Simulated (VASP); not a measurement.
Wanted: the native input for a VASP 6.6.1 run.

| Item | Value |
| --- | --- |
| Task | single point |
| Functional | PBE |
| Potentials or basis | VASP PAW PBE potentials, release 64 (B, In_d, As) |
| Cutoff | 500 eV |
| k mesh | 6 × 6 × 6 |
| Occupations | gaussian, width 0.001 eV |
| Spin | no spin polarisation |
| Dipole correction | no |
| Further INCAR settings | ALGO = Normal; EDIFF = 1e-06; NBANDS = 21 |

The structure of InBAs2 lies in POSCAR:

```
InBAs2
1.0
    1.9197490163      1.1083676113      6.5148405765
   -1.9197490163      1.1083676113      6.5148405765
    0.0000000000     -2.2167352227      6.5148405765
B In As
1 1 2
Direct
    0.9973607709     -0.0026392291     -0.0026392291
    0.4969941670      0.4969941670      0.4969941670
    0.3630219061      0.3630219061      0.3630219061
    0.8926231560      0.8926231560      0.8926231560
```

The input as run:

INCAR

```
SYSTEM = InBAs2
PREC = Accurate ; ENCUT = 500
EDIFF = 1E-6 ; ISMEAR = 0
SIGMA = 0.001 ; LREAL = .False.
LASPH = .True. ; NELM = 120
ALGO = Normal ; ISIF = 2
LWAVE = .False. ; LCHARG = .False.
GGA = PE ; NBANDS = 21
GGA_COMPAT = .False.
```

KPOINTS

```
Automatic mesh
0
Gamma
  6 6 6
  0 0 0
```

Potentials or basis: VASP PAW PBE potentials, release 64 (B, In_d, As).

Run with:

```bash
$ cat potpaw_PBE.64/B/POTCAR potpaw_PBE.64/In_d/POTCAR potpaw_PBE.64/As/POTCAR > POTCAR
$ mpirun -np 1 vasp_std > vasp.out
```

Results of the run:

```yaml
Pressure: 2.2 GPa
Largest_force: 0.239 eV/Å
Band_gap_on_the_k_mesh: zero (bands 13 and 14 overlap by 0.40 eV)
```

Caveat: semilocal functionals underestimate gaps, and a narrow one can read as zero; spin-orbit coupling is left out, which moves the levels of the heavy elements.

Wall time 82 s on 1 thread of Intel Xeon 8481C, with other jobs on the host, peak memory 0.38 GiB.
